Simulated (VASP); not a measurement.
# SiTe3 (Fm-3m) in VASP: single point with PBE

Aim: the single point of SiTe3 with PBE.

Program: VASP 6.6.1. These are calculated values, not measurements. Logs are shortened: lines on timing, memory, paths and dates and some standing lists are left out, and cuts for length are marked.

## (1) The cell of the first run

The structure is cubic, space group Fm-3m (No. 225). The conventional cell has a = 7.470 Å, b = 7.470 Å, c = 7.470 Å, α = 90.00°, β = 90.00°, γ = 90.00°. Within 4.3 Å of Si (site symmetry m-3m) lie 14 Te at 3.23 to 3.74 Å. Te (site symmetry m-3m) has 8 Te at 3.23 Å and 6 Si at 3.74 Å within 4.3 Å. Te (site symmetry -43m) has 4 Si at 3.23 Å and 10 Te at 3.23 to 3.74 Å within 4.3 Å.

## (2) Single point, PBE

The input, INCAR:

```
SYSTEM = SiTe3
  PREC = Accurate
  ENCUT = 500
  EDIFF = 1E-6
  ISMEAR = 0
  SIGMA = 0.1
  LREAL = .False.
  LASPH = .True.
  NELM = 120
  ALGO = Normal
  ISIF = 2
  LWAVE = .False.
  LCHARG = .False.
  GGA = PE
  NBANDS = 19
  GGA_COMPAT = .False.
```

The input, KPOINTS:

```
regular mesh
0
Gamma
  4 4 4
  0 0 0
```

The input, POSCAR:

```
SiTe3
1.0
    0.0000000000      3.7350690711      3.7350690711
    3.7350690711      0.0000000000      3.7350690711
    3.7350690711      3.7350690711      0.0000000000
Si Te
1 3
Direct
    0.0000000000      0.0000000000      0.0000000000
    0.5000000000      0.5000000000      0.5000000000
    0.2500000000      0.2500000000      0.2500000000
    0.7500000000      0.7500000000      0.7500000000
```

Potentials or basis: VASP PAW PBE potentials, release 64 (Si, Te).

Run with:

```sh
> cat potpaw_PBE.64/Si/POTCAR potpaw_PBE.64/Te/POTCAR > POTCAR
> mpirun -np 1 vasp_std > vasp.out
```

OUTCAR:

```text
SYSTEM = SiTe3
   PREC = Accurate
   ENCUT = 500
   EDIFF = 1E-6
   ISMEAR = 0
   LREAL = .False.
   LASPH = .True.
   NELM = 120
   ISIF = 2
   GGA = PE

 ion  position               nearest neighbor table
   1  0.000  0.000  0.000-   4 3.23   4 3.23   4 3.23   3 3.23   4 3.23   3 3.23   3 3.23   3 3.23

   2  0.500  0.500  0.500-   3 3.23   3 3.23   3 3.23   3 3.23   4 3.23   4 3.23   4 3.23   4 3.23

   3  0.250  0.250  0.250-   1 3.23   1 3.23   1 3.23   1 3.23   2 3.23   2 3.23   2 3.23   2 3.23

   4  0.750  0.750  0.750-   2 3.23   2 3.23   2 3.23   1 3.23   2 3.23   1 3.23   1 3.23   1 3.23

  LATTYP: Found a face centered cubic cell.
 ALAT       =     7.4701381422

  Lattice vectors:

 A1 = (   0.0000000000,   3.7350690711,   3.7350690711)
 A2 = (   3.7350690711,   0.0000000000,   3.7350690711)
 A3 = (   3.7350690711,   3.7350690711,   0.0000000000)

Analysis of symmetry for initial positions (statically):
=====================================================================
 Subroutine PRICEL returns:
 Original cell was already a primitive cell.

 Routine SETGRP: Setting up the symmetry group for a
 face centered cubic supercell.

 Subroutine GETGRP returns: Found 48 space group operations
 (whereof 48 operations were pure point group operations)
 out of a pool of 48 trial point group operations.

The static configuration has the point symmetry O_h .

Analysis of symmetry for dynamics (positions and initial velocities):
=====================================================================
 Subroutine PRICEL returns:
 Original cell was already a primitive cell.

 Routine SETGRP: Setting up the symmetry group for a
 face centered cubic supercell.

 Subroutine GETGRP returns: Found 48 space group operations
 (whereof 48 operations were pure point group operations)
 out of a pool of 48 trial point group operations.

The dynamic configuration has the point symmetry O_h .

 Subroutine INISYM returns: Found 48 space group operations
 (whereof 48 operations are pure point group operations),
 and found     1 'primitive' translations

----------------------------------------------------------------------------------------

                                     Primitive cell

  volume of cell :     104.2140

  direct lattice vectors                    reciprocal lattice vectors
     0.000000000  3.735069071  3.735069071    -0.133866333  0.133866333  0.133866333
     3.735069071  0.000000000  3.735069071     0.133866333 -0.133866333  0.133866333
     3.735069071  3.735069071  0.000000000     0.133866333  0.133866333 -0.133866333

  length of vectors
     5.282185337  5.282185337  5.282185337     0.231863290  0.231863290  0.231863290

  position of ions in fractional coordinates (direct lattice)
     0.000000000  0.000000000  0.000000000
     0.500000000  0.500000000  0.500000000
     0.250000000  0.250000000  0.250000000
     0.750000000  0.750000000  0.750000000

  ion indices of the primitive-cell ions
   primitive index   ion index
                 1           1
                 2           2
                 3           3
                 4           4

----------------------------------------------------------------------------------------

 KPOINTS: regular mesh

Automatic generation of k-mesh.
 Grid dimensions read from file:
 generate k-points for:    4    4    4

 Generating k-lattice:

  Cartesian coordinates                     Fractional coordinates (reciprocal lattice)
    -0.033466583  0.033466583  0.033466583     0.250000000  0.000000000  0.000000000
     0.033466583 -0.033466583  0.033466583     0.000000000  0.250000000  0.000000000
     0.033466583  0.033466583 -0.033466583     0.000000000  0.000000000  0.250000000

  Length of vectors
     0.057965823  0.057965823  0.057965823

  Shift w.r.t. Gamma in fractional coordinates (k-lattice)
     0.000000000  0.000000000  0.000000000

 Subroutine IBZKPT returns following result:
 ===========================================

 Found      8 irreducible k-points:

 Following reciprocal coordinates:
            Coordinates               Weight
  0.000000  0.000000  0.000000      1.000000
  0.250000  0.000000  0.000000      8.000000
  0.500000  0.000000  0.000000      4.000000
  0.250000  0.250000  0.000000      6.000000
  0.500000  0.250000  0.000000     24.000000
 -0.250000  0.250000  0.000000     12.000000
  0.500000  0.500000  0.000000      3.000000
 -0.250000  0.500000  0.250000      6.000000
   k-points           NKPTS =      8   k-points in BZ     NKDIM =      8   number of bands    NBANDS=     19
   number of dos      NEDOS =    301   number of ions     NIONS =      4
   total plane-waves  NPLWV =  64000
   dimension x,y,z NGX =    40 NGY =   40 NGZ =   40
   dimension x,y,z NGXF=    80 NGYF=   80 NGZF=   80
   ions per type =               1   3
   NGX,Y,Z   is equivalent  to a cutoff of  12.59, 12.59, 12.59 a.u.
   NGXF,Y,Z  is equivalent  to a cutoff of  25.18, 25.18, 25.18 a.u.
 SYSTEM =  SiTe3
   PREC   = accura    normal or accurate (medium, high low for compatibility)
   ISTART =      0    job   : 0-new  1-cont  2-samecut
   ICHARG =      2    charge: 1-file 2-atom 10-const
   ISPIN  =      1    spin polarized calculation?
   LNONCOLLINEAR =      F non collinear calculations
   LSORBIT =      F    spin-orbit coupling
   LASPH  =      T    aspherical Exc in radial PAW
   ENCUT  =  500.0 eV  36.75 Ry    6.06 a.u.   9.63  9.63  9.63*2*pi/ulx,y,z
   NELM   =    120;   NELMIN=  2; NELMDL= -5     # of ELM steps
   EDIFF  = 0.1E-05   stopping-criterion for ELM
   LREAL  =      F    real-space projection
   EDIFFG = 0.1E-04   stopping-criterion for IOM
   NSW    =      0    number of steps for IOM
   IBRION =     -1    ionic relax: 0-MD 1-quasi-New 2-CG
   NFREE  =      0    steps in history (QN), initial steepest desc. (CG)
   ISIF   =      2    stress and relaxation
   ISYM   =      2    0-nonsym 1-usesym 2-fastsym
   POTIM  = 0.5000    time-step for ionic-motion
   TEBEG  =    0.0;   TEEND  =   0.0 temperature during run
   PSTRESS=    0.0 pullay stress
   NELECT =      22.0000    total number of electrons
   NUPDOWN=      -1.0000    fix difference up-down
   EMIN   =  10.00;   EMAX   =-10.00  energy-range for DOS
   EFERMI =   0.00;   METHOD = LEGACY
   ISMEAR =     0;   SIGMA  =   0.10  broadening in eV -4-tet -1-fermi 0-gaus
   EFERMI_NEDOS =   21; number of points for ismear=-14 and -15
   IALGO  =     38    algorithm
   IMIX   =      4    mixing-type and parameters
     AMIX     =   0.40;   BMIX     =  1.00
     AMIX_MAG =   1.60;   BMIX_MAG =  1.00
  volume/ion in A,a.u.               =      26.05       175.82
  Fermi-wavevector in a.u.,A,eV,Ry     =   0.974781  1.842069 12.928231  0.950198
  Thomas-Fermi vector in A             =   2.105268
   LORBIT       =      0    0 simple, 1 ext, 2 COOP (PROOUT), +10 PAW based schemes
   GGA     = PE    functional components
   LHFCALC =     F    Hartree Fock is set to
   AEXX    =    0.0000 exact exchange contribution
   IVDW    =     0    specifies the selected vdW correction
   LEPSILON=     F    determine dielectric tensor
   LRPA    =     F    only Hartree local field effects (RPA)
 non-spin polarized calculation
 Gauss-broadening in eV      SIGMA  =   0.10
  energy-cutoff  :      500.00
  volume of cell :      104.21
 maximum number of plane-waves:      2685
 NGX is ok and might be reduce to    40
   NGX = 19   NGY = 19   NGZ = 19

 number of electron      21.9999998 magnetization

 Free energy of the ion-electron system (eV)
  ---------------------------------------------------
  ext. energy  EPLUGINS =         0.00000000
  ---------------------------------------------------
  free energy    TOTEN  =       -12.82659797 eV

  energy without entropy =      -12.81307997  energy(sigma->0) =      -12.81983897

 E-fermi :   7.9935     XC(G=0): -10.1029

 val. band max:        7.8542463050   @ k =   0.2500   0.2500   0.0000
 cond. band min:       8.0448425178   @ k =   0.5000   0.5000   0.0000
 fundamental gap:      0.1905962128
 Fermi energy:         7.9935353552

 k-point     1 :       0.0000    0.0000    0.0000
  band No.  band energies     occupation
      1      -6.1133      2.00000
      2      -2.2202      2.00000
      3      -1.4610      2.00000
      4       2.4204      2.00000
      5       4.2887      2.00000
      6       4.2887      2.00000
[... 11 lines left out ...]
     18      11.9682      0.00000
     19      17.9257      0.00000

 k-point     2 :       0.2500    0.0000    0.0000
  band No.  band energies     occupation
      1      -5.6921      2.00000
      2      -2.7334      2.00000
      3      -1.9573      2.00000
      4       1.5333      2.00000
      5       3.5039      2.00000
      6       3.5039      2.00000
[... 11 lines left out ...]
     18      12.2850      0.00000
     19      16.7892      0.00000

 k-point     3 :       0.5000    0.0000    0.0000
  band No.  band energies     occupation
      1      -4.8414      2.00000
      2      -3.8848      2.00000
      3      -2.2117      2.00000
      4       0.8871      2.00000
      5       3.2919      2.00000
      6       3.2919      2.00000
[... 11 lines left out ...]
     18      15.6438      0.00000
     19      15.7407      0.00000

 k-point     4 :       0.2500    0.2500    0.0000
  band No.  band energies     occupation
      1      -5.5482      2.00000
      2      -2.6447      2.00000
      3      -2.2674      2.00000
      4       1.2074      2.00000
      5       2.5092      2.00000
      6       2.5092      2.00000
[... 11 lines left out ...]
     18      13.9485      0.00000
     19      16.1845      0.00000

 k-point     5 :       0.5000    0.2500    0.0000
  band No.  band energies     occupation
      1      -4.6847      2.00000
      2      -3.5001      2.00000
      3      -2.8375      2.00000
      4       0.2882      2.00000
      5       2.3144      2.00000
      6       3.6622      2.00000
[... 11 lines left out ...]
     18      14.4826      0.00000
     19      15.2515      0.00000

 k-point     6 :      -0.2500    0.2500    0.0000
  band No.  band energies     occupation
      1      -5.0382      2.00000
      2      -3.1802      2.00000
      3      -2.7153      2.00000
      4       0.5888      2.00000
      5       2.9911      2.00000
      6       3.5780      2.00000
[... 11 lines left out ...]
     18      15.0830      0.00000
     19      15.2093      0.00000

 k-point     7 :       0.5000    0.5000    0.0000
  band No.  band energies     occupation
      1      -4.0177      2.00000
      2      -4.0170      2.00000
      3      -2.9856      2.00000
      4       0.2534      2.00000
      5       1.8544      2.00000
      6       1.8544      2.00000
[... 11 lines left out ...]
     18      13.2557      0.00000
     19      13.6852      0.00000

 k-point     8 :      -0.2500    0.5000    0.2500
  band No.  band energies     occupation
      1      -3.9872      2.00000
      2      -3.5835      2.00000
      3      -3.5835      2.00000
      4      -0.2681      2.00000
      5       3.6115      2.00000
      6       3.6115      2.00000
[... 11 lines left out ...]
     18      14.9296      0.00000
     19      14.9334      0.00000

------------------------ aborting loop because EDIFF is reached ----------------------------------------

  FORCE on cell =-STRESS in cart. coord.  units (eV):
  Direction    XX          YY          ZZ          XY          YZ          ZX
  --------------------------------------------------------------------------------------
  -------------------------------------------------------------------------------------
  Total       -0.1435913     -0.1435913     -0.1435913      0.0000000     -0.0000000      0.0000000
  in kB       -2.2075615     -2.2075615     -2.2075615      0.0000000     -0.0000000      0.0000000
  external PRESSURE =      -2.2075615 kB  Pullay stress =       0.0000000 kB

 VOLUME and BASIS-vectors are now :
 -----------------------------------------------------------------------------
  energy-cutoff  :      500.00
  volume of cell :      104.21
      direct lattice vectors                 reciprocal lattice vectors
     0.000000000  3.735069071  3.735069071    -0.133866333  0.133866333  0.133866333
     3.735069071  0.000000000  3.735069071     0.133866333 -0.133866333  0.133866333
     3.735069071  3.735069071  0.000000000     0.133866333  0.133866333 -0.133866333

 POSITION                                       TOTAL-FORCE (eV/Angst)
 -----------------------------------------------------------------------------------
      0.00000      0.00000      0.00000         0.000000      0.000000      0.000000
      3.73507      3.73507      3.73507         0.000000      0.000000      0.000000
      1.86753      1.86753      1.86753        -0.000000     -0.000000     -0.000000
      5.60260      5.60260      5.60260        -0.000000      0.000000      0.000000
 -----------------------------------------------------------------------------------
    total drift:                               -0.000000      0.000000      0.000000

  FREE ENERGIE OF THE ION-ELECTRON SYSTEM (eV)
  ---------------------------------------------------
  free  energy   TOTEN  =       -12.8265979714 eV

  energy  without entropy=      -12.8130799675  energy(sigma->0) =      -12.81983897
```

Wall time 13 s (1 thread of Intel Xeon 8481C, shared host); peak memory 0.24 GiB.

Results:

* Free energy: -12.8266 eV
* Pressure: -0.2 GPa
* Band gap on the k mesh: zero (bands 11 and 12 overlap by 2.52 eV)

Levels at points of the mesh, in eV from the Fermi level:
```
           k point  band 9  band 10  band 11  band 12  band 13  band 14
(0.00, 0.00, 0.00)   -3.66    -3.66    -2.12    -2.12    -2.12     2.70
(0.50, 0.00, 0.00)   -2.31    -1.93     0.39     0.39     1.35     1.35
(0.50, 0.50, 0.00)   -0.60    -0.60     0.05     0.05     0.25     1.41
```

Caveat: the k points lie up to 0.36 Å⁻¹ apart, too coarse for converged energies and pressures of a metal; spin-orbit coupling is left out, which moves the levels of the heavy elements.

The gap in the log of VASP goes by the Fermi energy; the results here count the filled bands.